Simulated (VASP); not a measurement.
# Si2Mo (P1) in VASP: single point with PBEsol

Aim: the single point of Si2Mo with PBEsol.

Program: VASP 6.6.1. These are calculated values, not measurements. Logs are shortened: lines on timing, memory, paths and dates and some standing lists are left out, and cuts for length are marked.

### Step 1. The cell of the first run

The typed cell holds 3 atoms: a = 4.578 Å, b = 4.529 Å, c = 4.562 Å, α = 138.52°, β = 138.47°, γ = 59.85°.

### Step 2. Single point, PBEsol (atoms moved at random and the cell strained at random)

INCAR reads:

```
  ALGO = Normal
  EDIFF = 1E-6
  ENCUT = 520
  GGA = PS
  ISIF = 2
  ISMEAR = 0
  LASPH = True
  LCHARG = False
  LREAL = False
  LWAVE = False
  NBANDS = 18
  NELM = 100
  PREC = Accurate
  SIGMA = 0.15
```

KPOINTS reads:

```
k-points
0
Gamma
  14 14 14
```

POSCAR reads:

```
Si2Mo
1.0
   -1.6157626185      1.6310631162      3.9601595299
    1.5860646490     -1.5917481067      3.9320115390
    1.6336673982      1.6096528864     -3.9441243066
Si Mo
2 1
Direct
    0.3438507145      0.3306014684      0.0031021449
    0.6671486302      0.6718181892      0.0066355750
   -0.0109993447     -0.0024196577     -0.0097377199
```

Potentials or basis: VASP PAW PBE potentials, release 64 (Si, Mo_sv).

On the command line:

```
$ cat potpaw_PBE.64/Si/POTCAR potpaw_PBE.64/Mo_sv/POTCAR > POTCAR
$ mpirun -np 1 vasp_std > vasp.out
```

OUTCAR:

```text
EDIFF = 1E-6
   ENCUT = 520
   GGA = PS
   ISIF = 2
   ISMEAR = 0
   LASPH = True
   LREAL = False
   NELM = 100
   PREC = Accurate

 ion  position               nearest neighbor table
   1  0.344  0.331  0.003-   3 2.58   2 2.59   3 2.61   2 2.61   3 2.64   2 2.65   3 2.65   2 2.66
                             3 2.67   2 2.69
   2  0.667  0.672  0.007-   1 2.59   1 2.61   3 2.61   3 2.62   3 2.62   3 2.65   1 2.65   1 2.66
                             1 2.69   3 2.69
   3  0.989  0.998  0.990-   1 2.58   1 2.61   2 2.61   2 2.62   2 2.62   1 2.64   2 2.65   1 2.65
                             1 2.67   2 2.69

  LATTYP: Found a triclinic cell.
 ALAT       =     3.2408051344
 B/A-ratio  =     2.0020515991
 C/A-ratio  =     3.1359457078
 COS(alpha) =     0.0004035251
 COS(beta)  =     0.6300715928
 COS(gamma) =     0.7525117426

  Lattice vectors:

 A1 = (  -0.0179047797,  -3.2407160026,  -0.0160352233)
 A2 = (   1.5978578388,  -4.8717791188,  -3.9761947532)
 A3 = (  -0.0655075289,  -6.4421169957,   7.8601006223)

Analysis of symmetry for initial positions (statically):
=====================================================================
 Subroutine PRICEL returns:
 Original cell was already a primitive cell.

 Routine SETGRP: Setting up the symmetry group for a
 triclinic supercell.

 Subroutine GETGRP returns: Found  1 space group operations
 (whereof  1 operations were pure point group operations)
 out of a pool of  2 trial point group operations.

The static configuration has the point symmetry C_1 .

Analysis of symmetry for dynamics (positions and initial velocities):
=====================================================================
 Subroutine PRICEL returns:
 Original cell was already a primitive cell.

 Routine SETGRP: Setting up the symmetry group for a
 triclinic supercell.

 Subroutine GETGRP returns: Found  1 space group operations
 (whereof  1 operations were pure point group operations)
 out of a pool of  2 trial point group operations.

The dynamic configuration has the point symmetry C_1 .

 Subroutine INISYM returns: Found  1 space group operations
 (whereof  1 operations are pure point group operations),
 and found     1 'primitive' translations

----------------------------------------------------------------------------------------

                                     Primitive cell

  volume of cell :      41.1715

  direct lattice vectors                    reciprocal lattice vectors
    -1.615762619  1.631063116  3.960159530    -0.001241667  0.307961302  0.125169059
     1.586064649 -1.591748107  3.932011539     0.311079056 -0.002351502  0.127890140
     1.633667398  1.609652886 -3.944124307     0.308876989  0.306869068 -0.000366381

  length of vectors
     4.577545110  4.528794304  4.562451986     0.332428937  0.336350408  0.435400682

  position of ions in fractional coordinates (direct lattice)
     0.343850715  0.330601468  0.003102145
     0.667148630  0.671818189  0.006635575
     0.989000655  0.997580342  0.990262280

  ion indices of the primitive-cell ions
   primitive index   ion index
                 1           1
                 2           2
                 3           3

----------------------------------------------------------------------------------------

 KPOINTS: k-points

Automatic generation of k-mesh.
 Grid dimensions read from file:
 generate k-points for:   14   14   14

 Generating k-lattice:

  Cartesian coordinates                     Fractional coordinates (reciprocal lattice)
    -0.000088691  0.021997236  0.008940647     0.071428571 -0.000000000  0.000000000
     0.022219933 -0.000167964  0.009135010     0.000000000  0.071428571  0.000000000
     0.022062642  0.021919219 -0.000026170    -0.000000000 -0.000000000  0.071428571

  Length of vectors
     0.023744924  0.024025029  0.031100049

  Shift w.r.t. Gamma in fractional coordinates (k-lattice)
     0.000000000  0.000000000  0.000000000

 Subroutine IBZKPT returns following result:
 ===========================================

 Found   1376 irreducible k-points:

 Following reciprocal coordinates:
            Coordinates               Weight
  0.000000  0.000000  0.000000      1.000000
  0.071429  0.000000  0.000000      2.000000
  0.142857  0.000000  0.000000      2.000000
  0.214286 -0.000000  0.000000      2.000000
  0.285714  0.000000  0.000000      2.000000
  0.357143  0.000000 -0.000000      2.000000
[... 16 lines left out ...]
 -0.000000  0.142857  0.000000      2.000000
  0.071429  0.142857  0.000000      2.000000
 [... further k-points ...]
   k-points           NKPTS =   1376   k-points in BZ     NKDIM =   1376   number of bands    NBANDS=     18
   number of dos      NEDOS =    301   number of ions     NIONS =      3
   total plane-waves  NPLWV =  46656
   dimension x,y,z NGX =    36 NGY =   36 NGZ =   36
   dimension x,y,z NGXF=    72 NGYF=   72 NGZF=   72
   ions per type =               2   1
   NGX,Y,Z   is equivalent  to a cutoff of  13.07, 13.22, 13.12 a.u.
   NGXF,Y,Z  is equivalent  to a cutoff of  26.15, 26.43, 26.24 a.u.
 SYSTEM =  unknown system
   PREC   = accura    normal or accurate (medium, high low for compatibility)
   ISTART =      0    job   : 0-new  1-cont  2-samecut
   ICHARG =      2    charge: 1-file 2-atom 10-const
   ISPIN  =      1    spin polarized calculation?
   LNONCOLLINEAR =      F non collinear calculations
   LSORBIT =      F    spin-orbit coupling
   LASPH  =      T    aspherical Exc in radial PAW
   ENCUT  =  520.0 eV  38.22 Ry    6.18 a.u.   8.51  8.42  8.48*2*pi/ulx,y,z
   NELM   =    100;   NELMIN=  2; NELMDL= -5     # of ELM steps
   EDIFF  = 0.1E-05   stopping-criterion for ELM
   LREAL  =      F    real-space projection
   EDIFFG = 0.1E-04   stopping-criterion for IOM
   NSW    =      0    number of steps for IOM
   IBRION =     -1    ionic relax: 0-MD 1-quasi-New 2-CG
   NFREE  =      0    steps in history (QN), initial steepest desc. (CG)
   ISIF   =      2    stress and relaxation
   ISYM   =      2    0-nonsym 1-usesym 2-fastsym
   POTIM  = 0.5000    time-step for ionic-motion
   TEBEG  =    0.0;   TEEND  =   0.0 temperature during run
   PSTRESS=    0.0 pullay stress
   NELECT =      22.0000    total number of electrons
   NUPDOWN=      -1.0000    fix difference up-down
   EMIN   =  10.00;   EMAX   =-10.00  energy-range for DOS
   EFERMI =   0.00;   METHOD = LEGACY
   ISMEAR =     0;   SIGMA  =   0.15  broadening in eV -4-tet -1-fermi 0-gaus
   EFERMI_NEDOS =   21; number of points for ismear=-14 and -15
   IALGO  =     38    algorithm
   IMIX   =      4    mixing-type and parameters
     AMIX     =   0.40;   BMIX     =  1.00
     AMIX_MAG =   1.60;   BMIX_MAG =  1.00
  volume/ion in A,a.u.               =      13.72        92.61
  Fermi-wavevector in a.u.,A,eV,Ry     =   1.328465  2.510435 24.011820  1.764819
  Thomas-Fermi vector in A             =   2.457700
   LORBIT       =      0    0 simple, 1 ext, 2 COOP (PROOUT), +10 PAW based schemes
   GGA     = PS    functional components
   LHFCALC =     F    Hartree Fock is set to
   AEXX    =    0.0000 exact exchange contribution
   IVDW    =     0    specifies the selected vdW correction
   LEPSILON=     F    determine dielectric tensor
   LRPA    =     F    only Hartree local field effects (RPA)
 non-spin polarized calculation
 Gauss-broadening in eV      SIGMA  =   0.15
  energy-cutoff  :      520.00
  volume of cell :       41.17
 maximum number of plane-waves:      1134
 NGX is ok and might be reduce to    36

 number of electron      22.0000000 magnetization

 Free energy of the ion-electron system (eV)
  ---------------------------------------------------
  ext. energy  EPLUGINS =         0.00000000
  ---------------------------------------------------
  free energy    TOTEN  =       -25.02982030 eV

  energy without entropy =      -25.02675222  energy(sigma->0) =      -25.02828626

 E-fermi :  11.8234     XC(G=0): -12.4012

 val. band max:       11.8202394810   @ k =  -0.4286  -0.4286   0.3571
 cond. band min:      11.8326873878   @ k =   0.4286   0.4286   0.5000
 fundamental gap:      0.0124479069
 Fermi energy:        11.8234199552

 k-point     1 :       0.0000    0.0000    0.0000
  band No.  band energies     occupation
      1     -48.8203      2.00000
      2     -22.9908      2.00000
      3     -22.9294      2.00000
      4     -22.9111      2.00000
      5      -1.4101      2.00000
      6       5.5888      2.00000
[... 10 lines left out ...]
     17      16.8293      0.00000
     18      16.8755      0.00000

 k-point     2 :       0.0714    0.0000    0.0000
  band No.  band energies     occupation
      1     -48.8196      2.00000
      2     -22.9903      2.00000
      3     -22.9405      2.00000
      4     -22.9101      2.00000
      5      -1.3201      2.00000
      6       5.5949      2.00000
[... 10 lines left out ...]
     17      16.9326      0.00000
     18      17.3625      0.00000

 k-point     3 :       0.1429    0.0000    0.0000
  band No.  band energies     occupation
      1     -48.8174      2.00000
      2     -22.9915      2.00000
      3     -22.9688      2.00000
      4     -22.9072      2.00000
      5      -1.0536      2.00000
      6       5.5794      2.00000
[... 10 lines left out ...]
     17      17.3175      0.00000
     18      18.4930      0.00000

 k-point     4 :       0.2143   -0.0000    0.0000
  band No.  band energies     occupation
      1     -48.8142      2.00000
      2     -23.0228      2.00000
      3     -22.9800      2.00000
      4     -22.9029      2.00000
      5      -0.6200      2.00000
      6       5.4090      2.00000
[... 375 lines left out ...]
      4     -22.9219      2.00000
      5      -1.2532      2.00000
      6       5.7282      2.00000
[... 10 lines left out ...]
     17      17.2202      0.00000
     18      17.5561      0.00000

 k-point    23 :      -0.0000    0.1429    0.0000
  band No.  band energies     occupation
      1     -48.8171      2.00000
      2     -22.9890      2.00000
      3     -22.9555      2.00000
      4     -22.9252      2.00000
      5      -1.0465      2.00000
      6       5.5438      2.00000
[... 10 lines left out ...]
     17      17.3146      0.00000
     18      18.6474      0.00000

 k-point    24 :       0.0714    0.1429    0.0000
  band No.  band energies     occupation
      1     -48.8163      2.00000
      2     -22.9890      2.00000
      3     -22.9550      2.00000
      4     -22.9357      2.00000
      5      -0.9132      2.00000
      6       5.3118      2.00000
[... 10 lines left out ...]
     17      17.6302      0.00000
     18      18.6804      0.00000

 [... further k-points ...]

------------------------ aborting loop because EDIFF is reached ----------------------------------------

  FORCE on cell =-STRESS in cart. coord.  units (eV):
  Direction    XX          YY          ZZ          XY          YZ          ZX
  --------------------------------------------------------------------------------------
  -------------------------------------------------------------------------------------
  Total       -1.4214943     -1.8992992     -1.5911107     -0.5188057     -0.4249722      0.3321276
  in kB      -55.3170241    -73.9106544    -61.9175934    -20.1891679    -16.5376645     12.9246449
  external PRESSURE =     -63.7150906 kB  Pullay stress =       0.0000000 kB

 VOLUME and BASIS-vectors are now :
 -----------------------------------------------------------------------------
  energy-cutoff  :      520.00
  volume of cell :       41.17
      direct lattice vectors                 reciprocal lattice vectors
    -1.615762619  1.631063116  3.960159530    -0.001241667  0.307961302  0.125169059
     1.586064649 -1.591748107  3.932011539     0.311079056 -0.002351502  0.127890140
     1.633667398  1.609652886 -3.944124307     0.308876989  0.306869068 -0.000366381

 POSITION                                       TOTAL-FORCE (eV/Angst)
 -----------------------------------------------------------------------------------
     -0.02616      0.03960      2.64940         0.173363     -0.321983     -0.012705
     -0.00157      0.02948      5.25744        -0.169010     -0.061755     -0.242288
      1.60200      1.61920      3.93338        -0.004353      0.383738      0.254993
 -----------------------------------------------------------------------------------
    total drift:                                0.000023      0.000074      0.000023

  FREE ENERGIE OF THE ION-ELECTRON SYSTEM (eV)
  ---------------------------------------------------
  free  energy   TOTEN  =       -25.0298203009 eV

  energy  without entropy=      -25.0267522186  energy(sigma->0) =      -25.02828626
```

It took 39 min on 1 thread of Intel Xeon 8259CL, shared host; peak memory 0.99 GiB.

What came out:

* Free energy: -25.0298 eV
* Pressure: -6.4 GPa
* Largest force: 0.461 eV/Å
* Band gap on the k mesh: zero (bands 11 and 12 overlap by 0.88 eV)

Forces on the atoms (eV/Å):
```
Si   0.173 -0.322 -0.013
Si  -0.169 -0.062 -0.242
Mo  -0.004  0.384  0.255
```

Caveat: the cell differs from its parent crystal (atoms moved at random and the cell strained at random); the cell stands under tension; the PAW data sets were made with another functional, which shifts forces and pressure a little.
